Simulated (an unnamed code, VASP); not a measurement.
**SrO: VASP beside the unnamed code**

```
Sr O
1.0
     3.59599    0.00000    0.00000
    -1.79800    3.11422    0.00000
     0.00000    0.00000   12.19322
Sr O
4 4
Direct
  0.00000 0.00000 0.00000
  0.33333 0.66667 0.25000
  0.00000 0.00000 0.50000
  0.66667 0.33333 0.75000
  0.66667 0.33333 0.12311
  0.66667 0.33333 0.37689
  0.33333 0.66667 0.62311
  0.33333 0.66667 0.87689
```

Alike in both runs: functional r2SCAN; k mesh 6 × 6 × 3; occupations gaussian, width 0.02 eV; no spin polarisation.

The unnamed code relaxed the structure, and its values are those at the end. VASP's run is a single point on that final structure, the one shown.

|  | VASP | unnamed code |
| --- | --- | --- |
| version | VASP 6.6.1 | unnamed code |
| potentials or method | VASP PAW PBE potentials, release 64 (Sr_sv, O) | scalar-relativistic, plane waves, PAW |
| plane-wave cutoff (eV) | 520 | 500 |
| valence electrons in the cell | 64 | 64 |

```tsv
	VASP	unnamed code	unnamed code less VASP
gap on the k mesh at the Fermi level (eV)	3.63	3.67	+0.046
least direct gap on the mesh (eV)	3.78	3.82	+0.037
pressure (GPa)	0.5	0.0	-0.54
```

VASP's potentials were made for PBE, not for r2SCAN.

Run times:

- unnamed code: 32 s of wall time on 1 thread of an Intel Xeon 6975P-C (Granite Rapids), started by `dft run input.yaml --threads 1 --pin off --max-ram 2560MiB --backend cpu --events-out ev --progress --plain --runs-dir out`.

Each run was timed once on a host shared with other jobs, which can slow it. The unnamed code's time covers its whole relaxation, of 6 steps. The unnamed code was a development build. These times show the scale of the cost.
